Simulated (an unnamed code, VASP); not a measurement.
# One calculation of SiGe, two programs

```
Si Ge
1.0
     3.92065    0.00000    0.00000
    -1.96033    3.39538    0.00000
     0.00000    0.00000   18.67602
Si Ge
2 2
Cartesian
  0.0000 2.2636 5.0880
  -1.9603 3.3954 9.6760
  1.9603 1.1318 4.5000
  0.0000 2.2636 9.0880
```

Alike in both runs: task single point; functional PBE; dispersion D3(BJ); k mesh 9 × 9 × 1; occupations gaussian, width 0.1 eV; no spin polarisation.

```csv
,VASP,unnamed code
version,VASP 6.6.1,unnamed code
potentials or method,"VASP PAW PBE potentials, release 64 (Si, Ge_d)","scalar-relativistic, plane waves, PAW"
plane-wave cutoff (eV),410,420
valence electrons in the cell,36,36
```

|  | VASP | unnamed code | unnamed code less VASP |
| --- | --- | --- | --- |
| gap on the k mesh at the Fermi level (eV) | 0.02 | 0.02 | 0.000 |
| least direct gap on the mesh (eV) | 0.02 | 0.02 | 0.000 |
| rms of the force components (eV/Å) | 0.093 | 0.096 | +0.0030 |

Cost of the runs:

- unnamed code: 6 s of wall time on 1 thread of an Arm Neoverse V1, started by `dft run input.yaml --threads 1 --pin off --max-ram 3072MiB --backend cpu --events-out ev --progress --plain --runs-dir out`.

Each run was timed once on a shared host, so it is rough. A time includes anything else that the run computed. The unnamed code was a development build.
